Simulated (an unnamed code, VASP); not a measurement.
Hg in VASP and in the unnamed code

```
Hg
1.0
     3.16302    0.00000    0.00000
    -1.58151    2.73926    0.00000
     0.00000    0.00000   10.64682
Hg
4
Direct
  0.00000 0.00000 0.00000
  0.00000 0.00000 0.50000
  0.33333 0.66667 0.25000
  0.66667 0.33333 0.75000
```

Alike in both runs: task single point; functional LDA; k mesh 13 × 13 × 4; occupations fermi-dirac, width 0.1 eV; no spin polarisation.

```csv
,VASP,unnamed code
version,VASP 6.6.1,unnamed code
potentials or method,"VASP PAW LDA potentials, release 64 (Hg), cutoff 520 eV","plane waves (420 eV) with PAW, scalar-relativistic"
valence electrons in the cell,48,80
```

```csv
,VASP,unnamed code,unnamed code less VASP
pressure (GPa),-1.2,-1.6,-0.40
"traceless stress, the component that is largest in VASP (GPa)",-0.33,-0.32,+0.006
```

LDA's correlation is that of Perdew and Zunger in VASP and of Perdew and Wang (1992) in the unnamed code. VASP's potentials hold 48 valence electrons a cell and the unnamed code's 80, so a difference there can come from the potentials and not from the codes.

Neither program's run includes spin-orbit coupling.

Cost of the runs:

|  | VASP | unnamed code |
| --- | --- | --- |
| wall time | not given | 4.7 s |
| run on | 1 core | 2 threads |
| processor | Intel Xeon 6975P-C | Arm Neoverse V1 |
| launch command | `mpirun -np 1 vasp_std > vasp.out` | not recorded |

Each run was timed once on a host shared with other jobs, which can slow it. A time includes anything else that the run computed. The unnamed code was a development build.
